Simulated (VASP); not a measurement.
# Te (Fm-3m) in VASP: notebook

The runs below take Te through electric field gradients, with PBE.

All numbers are computed with VASP 6.6.1; they aren't measurements. Logs are shortened: lines on timing, memory, paths and dates and some standing lists are left out, and cuts for length are marked.

**1. The cell of the first run**

Symmetry: Fm-3m, No. 225, cubic system. The conventional cell has a = 4.736 Å, b = 4.736 Å, c = 4.736 Å, α = 90.00°, β = 90.00°, γ = 90.00°. Te (site symmetry m-3m) has 12 Te at 3.35 Å within 4.4 Å.

This isn't the form of Te at room conditions, which is trigonal, of chains.

**2. Electric field gradients, PBE (26.56 Å³/atom)**

Input file INCAR:

```
SYSTEM = Te
PREC = Accurate ; ENCUT = 520
EDIFF = 1E-8 ; ISMEAR = -1
SIGMA = 0.05 ; LREAL = .FALSE.
LASPH = .TRUE. ; NELM = 80
ALGO = Normal ; ISIF = 2
LWAVE = .FALSE. ; LCHARG = .FALSE.
GGA = PE ; LEFG = .TRUE.
NBANDS = 9
```

Input file KPOINTS:

```
regular mesh
0
G
  14 14 14
  0 0 0
```

Input file POSCAR:

```
Te
1.0
    0.0000000000      2.3681581833      2.3681581833
    2.3681581833      0.0000000000      2.3681581833
    2.3681581833      2.3681581833      0.0000000000
Te
1
Direct
    0.0000000000      0.0000000000      0.0000000000
```

Potentials or basis: VASP PAW PBE potentials, release 64 (Te).

Launch:

```bash
$ cat potpaw_PBE.64/Te/POTCAR > POTCAR
$ mpirun -np 1 vasp_std > vasp.out
```

OUTCAR:

```text
SYSTEM = Te
   PREC = Accurate
   ENCUT = 520
   EDIFF = 1E-8
   ISMEAR = -1
   LREAL = .FALSE.
   LASPH = .TRUE.
   NELM = 80
   ISIF = 2
   GGA = PE

 ion  position               nearest neighbor table
   1  0.000  0.000  0.000-

  LATTYP: Found a face centered cubic cell.
 ALAT       =     4.7363163666

  Lattice vectors:

 A1 = (   0.0000000000,   2.3681581833,   2.3681581833)
 A2 = (   2.3681581833,   0.0000000000,   2.3681581833)
 A3 = (   2.3681581833,   2.3681581833,   0.0000000000)

Analysis of symmetry for initial positions (statically):
=====================================================================
 Subroutine PRICEL returns:
 Original cell was already a primitive cell.

 Routine SETGRP: Setting up the symmetry group for a
 face centered cubic supercell.

 Subroutine GETGRP returns: Found 48 space group operations
 (whereof 48 operations were pure point group operations)
 out of a pool of 48 trial point group operations.

The static configuration has the point symmetry O_h .

Analysis of symmetry for dynamics (positions and initial velocities):
=====================================================================
 Subroutine PRICEL returns:
 Original cell was already a primitive cell.

 Routine SETGRP: Setting up the symmetry group for a
 face centered cubic supercell.

 Subroutine GETGRP returns: Found 48 space group operations
 (whereof 48 operations were pure point group operations)
 out of a pool of 48 trial point group operations.

The dynamic configuration has the point symmetry O_h .

 Subroutine INISYM returns: Found 48 space group operations
 (whereof 48 operations are pure point group operations),
 and found     1 'primitive' translations

----------------------------------------------------------------------------------------

                                     Primitive cell

  volume of cell :      26.5621

  direct lattice vectors                    reciprocal lattice vectors
     0.000000000  2.368158183  2.368158183    -0.211134545  0.211134545  0.211134545
     2.368158183  0.000000000  2.368158183     0.211134545 -0.211134545  0.211134545
     2.368158183  2.368158183  0.000000000     0.211134545  0.211134545 -0.211134545

  length of vectors
     3.349081421  3.349081421  3.349081421     0.365695759  0.365695759  0.365695759

  position of ions in fractional coordinates (direct lattice)
     0.000000000  0.000000000  0.000000000

  ion indices of the primitive-cell ions
   primitive index   ion index
                 1           1

----------------------------------------------------------------------------------------

 KPOINTS: regular mesh

Automatic generation of k-mesh.
 Grid dimensions read from file:
 generate k-points for:   14   14   14

 Generating k-lattice:

  Cartesian coordinates                     Fractional coordinates (reciprocal lattice)
    -0.015081039  0.015081039  0.015081039     0.071428571  0.000000000  0.000000000
     0.015081039 -0.015081039  0.015081039     0.000000000  0.071428571  0.000000000
     0.015081039  0.015081039 -0.015081039     0.000000000  0.000000000  0.071428571

  Length of vectors
     0.026121126  0.026121126  0.026121126

  Shift w.r.t. Gamma in fractional coordinates (k-lattice)
     0.000000000  0.000000000  0.000000000

 Subroutine IBZKPT returns following result:
 ===========================================

 Found    104 irreducible k-points:

 Following reciprocal coordinates:
            Coordinates               Weight
  0.000000  0.000000  0.000000      1.000000
  0.071429  0.000000  0.000000      8.000000
  0.142857  0.000000  0.000000      8.000000
  0.214286  0.000000  0.000000      8.000000
  0.285714  0.000000  0.000000      8.000000
  0.357143  0.000000  0.000000      8.000000
[... 16 lines left out ...]
  0.214286  0.142857  0.000000     24.000000
  0.285714  0.142857  0.000000     24.000000
 [... further k-points ...]
   k-points           NKPTS =    104   k-points in BZ     NKDIM =    104   number of bands    NBANDS=      9
   number of dos      NEDOS =    301   number of ions     NIONS =      1
   total plane-waves  NPLWV =  21952
   dimension x,y,z NGX =    28 NGY =   28 NGZ =   28
   dimension x,y,z NGXF=    56 NGYF=   56 NGZF=   56
   ions per type =               1
   NGX,Y,Z   is equivalent  to a cutoff of  13.90, 13.90, 13.90 a.u.
   NGXF,Y,Z  is equivalent  to a cutoff of  27.80, 27.80, 27.80 a.u.
 SYSTEM =  Te
   PREC   = accura    normal or accurate (medium, high low for compatibility)
   ISTART =      0    job   : 0-new  1-cont  2-samecut
   ICHARG =      2    charge: 1-file 2-atom 10-const
   ISPIN  =      1    spin polarized calculation?
   LNONCOLLINEAR =      F non collinear calculations
   LSORBIT =      F    spin-orbit coupling
   LASPH  =      T    aspherical Exc in radial PAW
   ENCUT  =  520.0 eV  38.22 Ry    6.18 a.u.   6.23  6.23  6.23*2*pi/ulx,y,z
   NELM   =     80;   NELMIN=  2; NELMDL= -5     # of ELM steps
   EDIFF  = 0.1E-07   stopping-criterion for ELM
   LREAL  =      F    real-space projection
   EDIFFG = 0.1E-06   stopping-criterion for IOM
   NSW    =      0    number of steps for IOM
   IBRION =     -1    ionic relax: 0-MD 1-quasi-New 2-CG
   NFREE  =      0    steps in history (QN), initial steepest desc. (CG)
   ISIF   =      2    stress and relaxation
   ISYM   =      2    0-nonsym 1-usesym 2-fastsym
   POTIM  = 0.5000    time-step for ionic-motion
   TEBEG  =    0.0;   TEEND  =   0.0 temperature during run
   PSTRESS=    0.0 pullay stress
   NELECT =       6.0000    total number of electrons
   NUPDOWN=      -1.0000    fix difference up-down
   EMIN   =  10.00;   EMAX   =-10.00  energy-range for DOS
   EFERMI =   0.00;   METHOD = LEGACY
   ISMEAR =    -1;   SIGMA  =   0.05  broadening in eV -4-tet -1-fermi 0-gaus
   EFERMI_NEDOS =   21; number of points for ismear=-14 and -15
   IALGO  =     38    algorithm
   IMIX   =      4    mixing-type and parameters
     AMIX     =   0.40;   BMIX     =  1.00
     AMIX_MAG =   1.60;   BMIX_MAG =  1.00
  volume/ion in A,a.u.               =      26.56       179.25
  Fermi-wavevector in a.u.,A,eV,Ry     =   0.997022  1.884098 13.524898  0.994052
  Thomas-Fermi vector in A             =   2.129150
   LORBIT       =      0    0 simple, 1 ext, 2 COOP (PROOUT), +10 PAW based schemes
   GGA     = PE    functional components
   LHFCALC =     F    Hartree Fock is set to
   AEXX    =    0.0000 exact exchange contribution
   IVDW    =     0    specifies the selected vdW correction
   LEPSILON=     F    determine dielectric tensor
   LRPA    =     F    only Hartree local field effects (RPA)
 non-spin polarized calculation
  energy-cutoff  :      520.00
  volume of cell :       26.56
 maximum number of plane-waves:       730
 NGX is ok and might be reduce to    28
   NGX = 13   NGY = 13   NGZ = 13

 number of electron       6.0000000 magnetization

 Free energy of the ion-electron system (eV)
  ---------------------------------------------------
  ext. energy  EPLUGINS =         0.00000000
  ---------------------------------------------------
  free energy    TOTEN  =        -2.71155627 eV

  energy without entropy =       -2.70254559  energy(sigma->0) =       -2.70705093

 E-fermi :   8.7642     XC(G=0): -10.4020

 val. band max:        8.7409490420   @ k =   0.5000   0.2857   0.0000
 cond. band min:       8.7900881301   @ k =   0.3571   0.2143   0.0000
 fundamental gap:      0.0491390881
 Fermi energy:         8.7641554466

 k-point     1 :       0.0000    0.0000    0.0000
  band No.  band energies     occupation
      1      -5.6180      2.00000
      2      12.1535      0.00000
      3      12.1535      0.00000
      4      12.1535      0.00000
      5      18.3895      0.00000
      6      18.3895      0.00000
      7      18.3895      0.00000
      8      19.2454      0.00000
      9      19.2766      0.00000

 k-point     2 :       0.0714    0.0000    0.0000
  band No.  band energies     occupation
      1      -5.5230      2.00000
      2      11.3565      0.00000
      3      12.0514      0.00000
      4      12.0514      0.00000
      5      17.6768      0.00000
      6      18.5778      0.00000
      7      18.5778      0.00000
      8      19.7218      0.00000
      9      20.5585      0.00000

 k-point     3 :       0.1429    0.0000    0.0000
  band No.  band energies     occupation
      1      -5.2402      2.00000
      2       9.6125      0.00000
      3      11.7919      0.00000
      4      11.7919      0.00000
      5      17.0077      0.00000
      6      18.9826      0.00000
      7      18.9826      0.00000
      8      20.7286      0.00000
      9      21.3322      0.00000

 k-point     4 :       0.2143    0.0000    0.0000
  band No.  band energies     occupation
      1      -4.7784      2.00000
      2       7.6416      2.00000
      3      11.4686      0.00000
      4      11.4686      0.00000
      5      16.5392      0.00000
      6      19.0010      0.00000
      7      19.0010      0.00000
      8      20.8784      0.00000
      9      21.3166      0.00000

 k-point     5 :       0.2857    0.0000    0.0000
  band No.  band energies     occupation
      1      -4.1587      2.00000
      2       5.7395      2.00000
      3      11.1601      0.00000
      4      11.1601      0.00000
      5      16.2351      0.00000
      6      18.5056      0.00000
      7      18.5056      0.00000
      8      20.0044      0.00000
      9      22.2794      0.00000

 k-point     6 :       0.3571    0.0000    0.0000
  band No.  band energies     occupation
      1      -3.4334      2.00000
      2       4.0593      2.00000
      3      10.9147      0.00000
      4      10.9147      0.00000
      5      16.0651      0.00000
      6      18.0099      0.00000
      7      18.0099      0.00000
      8      19.2901      0.00000
      9      23.6629      0.00000
[... 169 lines left out ...]
 k-point    21 :      -0.0714    0.0714    0.0000
  band No.  band energies     occupation
      1      -5.3653      2.00000
      2      10.5741      0.00000
      3      11.3254      0.00000
      4      12.1418      0.00000
      5      17.3823      0.00000
      6      18.5976      0.00000
      7      18.8348      0.00000
      8      20.4213      0.00000
      9      21.0549      0.00000

 k-point    22 :       0.1429    0.1429    0.0000
  band No.  band energies     occupation
      1      -5.1135      2.00000
      2      10.3092      0.00000
      3      10.8811      0.00000
      4      10.8811      0.00000
      5      15.9574      0.00000
      6      18.2922      0.00000
      7      20.2534      0.00000
      8      20.2534      0.00000
      9      21.9819      0.00000

 k-point    23 :       0.2143    0.1429    0.0000
  band No.  band energies     occupation
      1      -4.7724      2.00000
      2       8.8748      0.19716
      3      10.4328      0.00000
      4      10.6654      0.00000
      5      15.7380      0.00000
      6      17.3794      0.00000
      7      20.3574      0.00000
      8      20.8601      0.00000
      9      23.3391      0.00000

 k-point    24 :       0.2857    0.1429    0.0000
  band No.  band energies     occupation
      1      -4.2601      2.00000
      2       7.0913      2.00000
      3      10.0895      0.00000
      4      10.2663      0.00000
      5      15.7380      0.00000
      6      17.2350      0.00000
      7      20.1302      0.00000
      8      20.7131      0.00000
      9      23.1247      0.00000

 [... further k-points ...]
[... 5 lines left out ...]
  --------------------------------------------------------------------------------------
  -------------------------------------------------------------------------------------
  Total        0.5965504      0.5965504      0.5965504      0.0000000      0.0000000     -0.0000000
  in kB       35.9828547     35.9828547     35.9828547      0.0000000      0.0000000     -0.0000000
  external PRESSURE =      35.9828547 kB  Pullay stress =       0.0000000 kB

 VOLUME and BASIS-vectors are now :
 -----------------------------------------------------------------------------
  energy-cutoff  :      520.00
  volume of cell :       26.56
      direct lattice vectors                 reciprocal lattice vectors
     0.000000000  2.368158183  2.368158183    -0.211134545  0.211134545  0.211134545
     2.368158183  0.000000000  2.368158183     0.211134545 -0.211134545  0.211134545
     2.368158183  2.368158183  0.000000000     0.211134545  0.211134545 -0.211134545

 POSITION                                       TOTAL-FORCE (eV/Angst)
 -----------------------------------------------------------------------------------
      0.00000      0.00000      0.00000         0.000000     -0.000000     -0.000000
 -----------------------------------------------------------------------------------
    total drift:                                0.000000      0.000000      0.000000

  FREE ENERGIE OF THE ION-ELECTRON SYSTEM (eV)
  ---------------------------------------------------
  free  energy   TOTEN  =        -2.7115562662 eV

  energy  without entropy=       -2.7025455856  energy(sigma->0) =       -2.70705093

 Electric field gradients (V/A^2)
---------------------------------------------------------------------
 ion       V_xx      V_yy      V_zz      V_xy      V_xz      V_yz
---------------------------------------------------------------------
   1      -0.000    -0.000    -0.000     0.000     0.000     0.000
---------------------------------------------------------------------

 Electric field gradients after diagonalization (V/A^2)
 (convention: |V_zz| > |V_xx| > |V_yy|)
----------------------------------------------------------------------
 ion       V_xx      V_yy      V_zz     asymmetry (V_yy - V_xx)/ V_zz
----------------------------------------------------------------------
   1      -0.000    -0.000     0.000       0.000
----------------------------------------------------------------------

           NMR quadrupolar parameters

 Cq : quadrupolar parameter    Cq=e*Q*V_zz/h
 eta: asymmetry parameters     (V_yy - V_xx)/ V_zz
 Q  : nuclear electric quadrupole moment in mb (millibarn)
----------------------------------------------------------------------
 ion       Cq(MHz)       eta       Q (mb)
----------------------------------------------------------------------
   1       0.000       0.000       1.000
----------------------------------------------------------------------
```

Wall time 49 s (1 thread of Intel Xeon 8259CL, shared host); peak memory 0.17 GiB.

What came out:

* Free energy: -2.7116 eV
* Pressure: 3.6 GPa
* Band gap on the k mesh: zero (bands 3 and 4 overlap by 5.66 eV)
* Largest electric field gradient by atom: zero within the noise of the run

Caveat: the cell stands under pressure; spin-orbit coupling is left out, which moves the levels of the heavy elements.

**3. Electric field gradients, PBE (26.56 Å³/atom)**

Input file INCAR:

```
  PREC = Accurate
  ENCUT = 520
  EDIFF = 1E-8
  ISMEAR = -1
  SIGMA = 0.05
  LREAL = False
  LASPH = True
  NELM = 60
  ALGO = Normal
  ISIF = 2
  LWAVE = False
  LCHARG = False
  GGA = PE
  LEFG = True
  NBANDS = 9
```

Input file KPOINTS:

```
Automatic mesh
0
Gamma
  14 14 14
```

POSCAR is that of step 2.

Potentials or basis: VASP PAW PBE potentials, release 64 (Te).

Launch:

```bash
$ cat potpaw_PBE.64/Te/POTCAR > POTCAR
$ mpirun -np 1 vasp_std > vasp.out
```

OUTCAR:

```text
PREC = Accurate
   ENCUT = 520
   EDIFF = 1E-8
   ISMEAR = -1
   LREAL = False
   LASPH = True
   NELM = 60
   ISIF = 2
   GGA = PE

 ion  position               nearest neighbor table
   1  0.000  0.000  0.000-

  LATTYP: Found a face centered cubic cell.
 ALAT       =     4.7363163666

  Lattice vectors:

 A1 = (   0.0000000000,   2.3681581833,   2.3681581833)
 A2 = (   2.3681581833,   0.0000000000,   2.3681581833)
[... 494 lines left out ...]
    total drift:                                0.000000      0.000000      0.000000

  FREE ENERGIE OF THE ION-ELECTRON SYSTEM (eV)
  ---------------------------------------------------
  free  energy   TOTEN  =        -2.7115562662 eV

  energy  without entropy=       -2.7025455856  energy(sigma->0) =       -2.70705093

 Electric field gradients (V/A^2)
---------------------------------------------------------------------
 ion       V_xx      V_yy      V_zz      V_xy      V_xz      V_yz
---------------------------------------------------------------------
   1      -0.000    -0.000    -0.000     0.000     0.000     0.000
---------------------------------------------------------------------

 Electric field gradients after diagonalization (V/A^2)
 (convention: |V_zz| > |V_xx| > |V_yy|)
----------------------------------------------------------------------
 ion       V_xx      V_yy      V_zz     asymmetry (V_yy - V_xx)/ V_zz
----------------------------------------------------------------------
   1      -0.000    -0.000     0.000       0.000
----------------------------------------------------------------------

           NMR quadrupolar parameters

 Cq : quadrupolar parameter    Cq=e*Q*V_zz/h
 eta: asymmetry parameters     (V_yy - V_xx)/ V_zz
 Q  : nuclear electric quadrupole moment in mb (millibarn)
----------------------------------------------------------------------
 ion       Cq(MHz)       eta       Q (mb)
----------------------------------------------------------------------
   1       0.000       0.000       1.000
----------------------------------------------------------------------
```

OSZICAR:

```text
N       E                     dE             d eps       ncg     rms          rms(c)
DAV:   1     0.967237400181E+01    0.96724E+01   -0.23623E+03  1872   0.511E+02
DAV:   2    -0.245459409698E+01   -0.12127E+02   -0.11835E+02  2491   0.666E+01
DAV:   3    -0.271341985456E+01   -0.25883E+00   -0.25746E+00  2443   0.966E+00
DAV:   4    -0.271451909631E+01   -0.10992E-02   -0.10992E-02  2645   0.739E-01
DAV:   5    -0.271452248515E+01   -0.33888E-05   -0.33892E-05  2451   0.331E-02    0.709E+00
DAV:   6    -0.271229887603E+01    0.22236E-02   -0.24178E-03  2194   0.251E-01    0.435E+00
DAV:   7    -0.271157511214E+01    0.72376E-03   -0.53588E-03  2057   0.373E-01    0.201E-01
DAV:   8    -0.271155939763E+01    0.15715E-04   -0.15039E-04  2139   0.760E-02    0.415E-02
DAV:   9    -0.271155766255E+01    0.17351E-05   -0.32489E-06  2720   0.123E-02    0.861E-03
DAV:  10    -0.271155642500E+01    0.12375E-05   -0.55809E-07  2206   0.368E-03    0.113E-02
DAV:  11    -0.271155623316E+01    0.19184E-06   -0.32508E-08  2172   0.127E-03    0.309E-04
DAV:  12    -0.271155626305E+01   -0.29887E-07   -0.15075E-09  1341   0.203E-04    0.182E-04
DAV:  13    -0.271155626623E+01   -0.31844E-08   -0.26335E-10  1163   0.107E-04
   1 F= -.27115563E+01 E0= -.27070509E+01  d E =-.901068E-02
```

stdout:

```text
POSCAR found type information on POSCAR Te
 POSCAR found :  1 types and       1 ions
 scaLAPACK will be used
 LDA part: xc-table for (Slater+PW92), standard interpolation
 POSCAR, INCAR and KPOINTS ok, starting setup
 FFT: planning ... GRIDC
 FFT: planning ... GRID_SOFT
 FFT: planning ... GRID
 WAVECAR not read
 entering main loop
ion   1
```

It took 53 s on 1 thread of Intel Xeon 8259CL, shared host; peak memory 0.17 GiB.

What came out:

- Free energy: -2.7116 eV
- Pressure: 3.6 GPa
- Band gap on the k mesh: zero (bands 3 and 4 overlap by 5.66 eV)
- Largest electric field gradient by atom: zero within the noise of the run

Caveat: the cell stands under pressure; spin-orbit coupling is left out, which moves the levels of the heavy elements.

(Continued in part 2 of 3.)
